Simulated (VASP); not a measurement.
# C in VASP: notebook

Runs on C. Level: r2SCAN. Tasks: relaxation of cell and atoms.

Everything below comes from runs of VASP 6.6.1. Logs are shortened: lines on timing, memory, paths and dates and some standing lists are left out, and cuts for length are marked.

## Step 1: The cell of the first run

The cell holds a slab with vacuum, 2 atoms: a = 2.456 Å, b = 2.456 Å, c = 8.524 Å, α = 90.00°, β = 90.00°, γ = 120.00°.

## Step 2: Relaxation of cell and atoms, r2SCAN, target pressure 2 GPa, at which the enthalpy is minimised

POSCAR

```
C
1.0
    2.4561701600      0.0000000000      0.0000000000
   -1.2280850800      2.1271057600      0.0000000000
    0.0000000000      0.0000000000      8.5238033600
C
2
Direct
    0.3333333300      0.6666666682      0.0000000000
    0.6666666700      0.3333333318      0.0000000000
```

INCAR.step1

```
SYSTEM = C
ALGO     = Normal         ! electronic algorithm
EDIFF    = 1E-4           ! SCF threshold, eV
ENCUT    = 600            ! plane-wave cutoff, eV
GGA      = PE             ! functional
ISMEAR   = 1              ! smearing method
LASPH    = .TRUE.         ! aspherical terms in the spheres
LCHARG   = .FALSE.        ! write CHGCAR
LREAL    = .FALSE.        ! projectors in reciprocal space
LWAVE    = .TRUE.         ! write WAVECAR
NELM     = 60             ! most SCF steps
PREC     = Accurate       ! precision mode
SIGMA    = 0.15           ! smearing width, eV
```

INCAR.step2

```
SYSTEM = C
ALGO     = Normal         ! electronic algorithm
EDIFF    = 1E-6           ! SCF threshold, eV
EDIFFG   = -0.005         ! ionic threshold
ENCUT    = 600            ! plane-wave cutoff, eV
IBRION   = 2              ! ionic algorithm
ISIF     = 3              ! what is computed and relaxed
ISMEAR   = 1              ! smearing method
ISTART   = 1            
LASPH    = .TRUE.         ! aspherical terms in the spheres
LCHARG   = .FALSE.        ! write CHGCAR
LMIXTAU  = .TRUE.       
LREAL    = .FALSE.        ! projectors in reciprocal space
LWAVE    = .FALSE.        ! write WAVECAR
METAGGA  = R2SCAN         ! meta-GGA
NELM     = 60             ! most SCF steps
NSW      = 80             ! ionic steps
PREC     = Accurate       ! precision mode
PSTRESS  = 20.0         
SIGMA    = 0.15           ! smearing width, eV
```

KPOINTS

```
k-points
0
G
  15 15 4
  0 0 0
```

Potentials or basis: VASP PAW PBE potentials, release 64 (C).

Launch:

```sh
> cat potpaw_PBE.64/C/POTCAR > POTCAR
> cp INCAR.step1 INCAR
> mpirun -np 1 vasp_std > vasp.out
> cp INCAR.step2 INCAR
> mpirun -np 1 vasp_std > vasp.out
```

OUTCAR:

```text
SYSTEM = C
   EDIFF = 1E-6
   EDIFFG = -0.005
   ENCUT = 600
   IBRION = 2
   ISIF = 3
   ISMEAR = 1
   ISTART = 1
   LASPH = .TRUE.
   LREAL = .FALSE.
   METAGGA = R2SCAN
   NELM = 60
   NSW = 80
   PREC = Accurate
   PSTRESS = 20.0

 ion  position               nearest neighbor table
   1  0.333  0.667  0.000-   2 1.42   2 1.42   2 1.42
   2  0.667  0.333  0.000-   1 1.42   1 1.42   1 1.42

  LATTYP: Found a hexagonal cell.
 ALAT       =     2.4561701600
 C/A-ratio  =     3.4703635354

  Lattice vectors:

 A1 = (   2.4561701600,   0.0000000000,   0.0000000000)
 A2 = (  -1.2280850800,   2.1271057600,   0.0000000000)
 A3 = (   0.0000000000,   0.0000000000,   8.5238033600)

Analysis of symmetry for initial positions (statically):
=====================================================================
 Subroutine PRICEL returns:
 Original cell was already a primitive cell.

 Routine SETGRP: Setting up the symmetry group for a
 hexagonal supercell.

 Subroutine GETGRP returns: Found 24 space group operations
 (whereof 24 operations were pure point group operations)
 out of a pool of 24 trial point group operations.

The static configuration has the point symmetry D_6h.

Analysis of symmetry for dynamics (positions and initial velocities):
=====================================================================
 Subroutine PRICEL returns:
 Original cell was already a primitive cell.

 Routine SETGRP: Setting up the symmetry group for a
 hexagonal supercell.

 Subroutine GETGRP returns: Found 24 space group operations
 (whereof 24 operations were pure point group operations)
 out of a pool of 24 trial point group operations.

The dynamic configuration has the point symmetry D_6h.

 Subroutine INISYM returns: Found 24 space group operations
 (whereof 24 operations are pure point group operations),
 and found     1 'primitive' translations

----------------------------------------------------------------------------------------

                                     Primitive cell

  volume of cell :      44.5329

  direct lattice vectors                    reciprocal lattice vectors
     2.456170160  0.000000000  0.000000000     0.407137916  0.235061185  0.000000000
    -1.228085080  2.127105760  0.000000000     0.000000000  0.470122369  0.000000000
     0.000000000  0.000000000  8.523803360     0.000000000  0.000000000  0.117318521

  length of vectors
     2.456170160  2.456170165  8.523803360     0.470122370  0.470122369  0.117318521

  position of ions in fractional coordinates (direct lattice)
     0.333333330  0.666666668  0.000000000
     0.666666670  0.333333332  0.000000000

  ion indices of the primitive-cell ions
   primitive index   ion index
                 1           1
                 2           2

----------------------------------------------------------------------------------------

 KPOINTS: k-points

Automatic generation of k-mesh.
 Grid dimensions read from file:
 generate k-points for:   15   15    4

 Generating k-lattice:

  Cartesian coordinates                     Fractional coordinates (reciprocal lattice)
     0.027142528  0.015670746  0.000000000     0.066666667  0.000000000  0.000000000
     0.000000000  0.031341491  0.000000000     0.000000000  0.066666667  0.000000000
     0.000000000  0.000000000  0.029329630     0.000000000  0.000000000  0.250000000

  Length of vectors
     0.031341491  0.031341491  0.029329630

  Shift w.r.t. Gamma in fractional coordinates (k-lattice)
     0.000000000  0.000000000  0.000000000

 Subroutine IBZKPT returns following result:
 ===========================================

 Found     81 irreducible k-points:

 Following reciprocal coordinates:
            Coordinates               Weight
  0.000000  0.000000  0.000000      1.000000
  0.066667  0.000000  0.000000      6.000000
  0.133333  0.000000  0.000000      6.000000
  0.200000 -0.000000  0.000000      6.000000
  0.266667  0.000000  0.000000      6.000000
  0.333333 -0.000000  0.000000      6.000000
[... 16 lines left out ...]
  0.333333  0.200000  0.000000     12.000000
  0.400000  0.200000  0.000000      6.000000
 [... further k-points ...]
   k-points           NKPTS =     81   k-points in BZ     NKDIM =     81   number of bands    NBANDS=      8
   number of dos      NEDOS =    301   number of ions     NIONS =      2
   total plane-waves  NPLWV =  28000
   dimension x,y,z NGX =    20 NGY =   20 NGZ =   70
   dimension x,y,z NGXF=    40 NGYF=   40 NGZF=  140
   ions per type =               2
   NGX,Y,Z   is equivalent  to a cutoff of  13.54, 13.54, 13.65 a.u.
   NGXF,Y,Z  is equivalent  to a cutoff of  27.07, 27.07, 27.31 a.u.
 SYSTEM =  C
   PREC   = accura    normal or accurate (medium, high low for compatibility)
   ISTART =      1    job   : 0-new  1-cont  2-samecut
   ICHARG =      0    charge: 1-file 2-atom 10-const
   ISPIN  =      1    spin polarized calculation?
   LNONCOLLINEAR =      F non collinear calculations
   LSORBIT =      F    spin-orbit coupling
   LASPH  =      T    aspherical Exc in radial PAW
   ENCUT  =  600.0 eV  44.10 Ry    6.64 a.u.   4.91  4.91 17.02*2*pi/ulx,y,z
   NELM   =     60;   NELMIN=  2; NELMDL=  0     # of ELM steps
   EDIFF  = 0.1E-05   stopping-criterion for ELM
   LREAL  =      F    real-space projection
   EDIFFG = -.5E-02   stopping-criterion for IOM
   NSW    =     80    number of steps for IOM
   IBRION =      2    ionic relax: 0-MD 1-quasi-New 2-CG
   NFREE  =      1    steps in history (QN), initial steepest desc. (CG)
   ISIF   =      3    stress and relaxation
   ISYM   =      2    0-nonsym 1-usesym 2-fastsym
   POTIM  = 0.5000    time-step for ionic-motion
   TEBEG  =    0.0;   TEEND  =   0.0 temperature during run
   PSTRESS=   20.0 pullay stress
   NELECT =       8.0000    total number of electrons
   NUPDOWN=      -1.0000    fix difference up-down
   EMIN   =  10.00;   EMAX   =-10.00  energy-range for DOS
   EFERMI =   0.00;   METHOD = LEGACY
   ISMEAR =     1;   SIGMA  =   0.15  broadening in eV -4-tet -1-fermi 0-gaus
   EFERMI_NEDOS =   21; number of points for ismear=-14 and -15
   IALGO  =     38    algorithm
   IMIX   =      4    mixing-type and parameters
     AMIX     =   0.40;   BMIX     =  1.00
     AMIX_MAG =   1.60;   BMIX_MAG =  1.00
  volume/ion in A,a.u.               =      22.27       150.26
  Fermi-wavevector in a.u.,A,eV,Ry     =   0.923729  1.745594 11.609511  0.853275
  Thomas-Fermi vector in A             =   2.049397
   LORBIT       =      0    0 simple, 1 ext, 2 COOP (PROOUT), +10 PAW based schemes
   METAGGA = R2SCAN    functional components
   LHFCALC =     F    Hartree Fock is set to
   AEXX    =    0.0000 exact exchange contribution
   IVDW    =     0    specifies the selected vdW correction
   LEPSILON=     F    determine dielectric tensor
   LRPA    =     F    only Hartree local field effects (RPA)
 conjugate gradient relaxation of ions
 non-spin polarized calculation
 Methfessel and Paxton  Order N= 1 SIGMA  =   0.15
  energy-cutoff  :      600.00
  volume of cell :       44.53
 maximum number of plane-waves:      1512
 NGX is ok and might be reduce to    20

--------------------------------------- Ionic step        1  -------------------------------------------

 number of electron       7.9999999 magnetization

 Free energy of the ion-electron system (eV)
  ---------------------------------------------------
  ext. energy  EPLUGINS =         0.00000000
  ---------------------------------------------------
  free energy    TOTEN  =       -19.84613122 eV

  energy without entropy =      -19.84537897  energy(sigma->0) =      -19.84588047

------------------------ aborting loop because EDIFF is reached ----------------------------------------

  FORCE on cell =-STRESS in cart. coord.  units (eV):
  Direction    XX          YY          ZZ          XY          YZ          ZX
  --------------------------------------------------------------------------------------
  -------------------------------------------------------------------------------------
  Total        0.0381607      0.0381607     -0.0481887      0.0000000     -0.0000000      0.0000000
  in kB        1.3729218      1.3729218     -1.7337039      0.0000000     -0.0000000      0.0000000
  external PRESSURE =     -19.6626201 kB  Pullay stress =      20.0000000 kB
[... 907 lines left out ...]
 k-point    24 :       0.4000    0.2000    0.0000
  band No.  band energies     occupation
      1     -12.1684      2.00000
      2     -11.0488      2.00000
      3      -6.9195      2.00000
      4       1.0347      2.00000
      5       4.0948     -0.00000
      6      14.0330      0.00000
      7      14.2628      0.00000
      8      14.4715      0.00000

 [... further k-points ...]

[... ionic steps 4 to 14 ...]

--------------------------------------- Ionic step       15  -------------------------------------------

 number of electron       8.0000001 magnetization

------------------------ aborting loop because EDIFF is reached ----------------------------------------

  FORCE on cell =-STRESS in cart. coord.  units (eV):
  Direction    XX          YY          ZZ          XY          YZ          ZX
  --------------------------------------------------------------------------------------
  -------------------------------------------------------------------------------------
  Total       -3.4018644     -3.4018644      0.2094877     -0.0000000     -0.0000000      0.0000000
  in kB     -279.8065099   -279.8065132     17.2305558     -0.0000000     -0.0000000      0.0000000
  external PRESSURE =    -200.7941558 kB  Pullay stress =      20.0000000 kB
[... 61 lines left out ...]
  enthalpy is  TOTEN    =       -19.6528599668 eV   P V=        0.2275798518

--------------------------------------- Ionic step       17  -------------------------------------------

 number of electron       7.9999999 magnetization

 Free energy of the ion-electron system (eV)
  ---------------------------------------------------
  ext. energy  EPLUGINS =         0.00000000
  ---------------------------------------------------
  free energy    TOTEN  =       -19.88039594 eV

  energy without entropy =      -19.88001986  energy(sigma->0) =      -19.88027058

 E-fermi :   4.3593     XC(G=0): -10.8426

 val. band max:        3.8417484510   @ k =   0.3333   0.3333   0.5000
 cond. band min:       4.3593054775   @ k =   0.3333   0.3333   0.2500
 fundamental gap:      0.5175570265
 Fermi energy:         4.3593048860

 k-point     1 :       0.0000    0.0000    0.0000
  band No.  band energies     occupation
      1     -16.6215      2.00000
      2      -2.9382      2.00000
      3       1.1475      2.00000
      4       1.1475      2.00000
      5       8.3975      0.00000
      6      13.0962      0.00000
      7      13.0962      0.00000
      8      17.5885      0.00000
[... 282 lines left out ...]
  FREE ENERGIE OF THE ION-ELECTRON SYSTEM (eV)
  ---------------------------------------------------
  free  energy   TOTEN  =       -19.8803959378 eV

  energy  without entropy=      -19.8800198607  energy(sigma->0) =      -19.88027058

  enthalpy is  TOTEN    =       -19.6528620882 eV   P V=        0.2275338496

 reached required accuracy - stopping structural energy minimisation
```

Wall time 52 min (1 thread of Intel Xeon 8259CL, shared host); peak memory 0.2 GiB.

Results:

- Free energy: -19.8804 eV
- Relaxed volume: 9.11 Å³/atom
- Relaxed cell: a = 2.452 Å, b = 2.452 Å, c = 3.501 Å, α = 90.00°, β = 90.00°, γ = 120.00°
- Space group after relaxing (to 0.1 Å): P6/mmm (No. 191)
- Energy change on relaxing (the run minimises the enthalpy): -17.1 meV/atom
- Ionic steps: 17
- Band gap on the k mesh: zero (bands 4 and 5 overlap by 1.10 eV)

The path:
```csv
step,energy change (eV),largest force (eV/Å),pressure (GPa),volume (Å³)
1,0.0000,0.0000,0.03,44.53
2,0.0227,0.0000,4.55,42.79
3,0.0052,0.0000,2.12,43.69
4,0.0040,0.0000,2.12,42.85
5,0.0002,0.0000,2.13,40.31
6,-0.0063,0.0000,2.22,35.22
7,-0.0180,0.0000,2.44,25.00
8,57.5357,0.0000,3678.16,4.44
9,-0.0189,0.0000,1.94,24.63
10,0.2503,0.0000,11.69,14.55
11,-0.0241,0.0000,2.46,23.10
12,-0.0375,0.0000,3.00,18.66
13,0.0156,0.0000,5.13,16.61
14,-0.0331,0.0000,3.29,18.16
15,0.0521,0.0000,-18.08,19.48
16,-0.0343,0.0000,1.92,18.23
17,-0.0343,0.0000,1.99,18.23
```

Final structure:
```
CELL_PARAMETERS angstrom
2.45189 0.00000 0.00000
-1.22595 2.12340 0.00000
0.00000 0.00000 3.50100
ATOMIC_POSITIONS crystal
C 0.33333 0.66667 0.00000
C 0.66667 0.33333 0.00000
```

Levels at points of the mesh, in eV from the Fermi level:
| k point | band 2 | band 3 | band 4 | band 5 | band 6 | band 7 |
| --- | --- | --- | --- | --- | --- | --- |
| (0.00, 0.00, 0.00) | -7.30 | -3.21 | -3.21 | 4.04 | 8.74 | 8.74 |
| (0.00, 0.00, 0.50) | -8.92 | -3.19 | -3.19 | 8.81 | 8.81 | 10.01 |

Caveat: the cell is relaxed towards a set pressure, so the run minimises the enthalpy, not the energy; the volume moved by over 15 % at a fixed basis, so the end points are rough; there is no dipole correction, which matters where the two faces differ; the relaxation moved the vacuum too, so the length across it says nothing of the material; the PAW data sets were made with another functional, which shifts forces and pressure a little.

[end of part 1 of 2]

The gap in the log of VASP goes by the Fermi energy; the results here count the filled bands.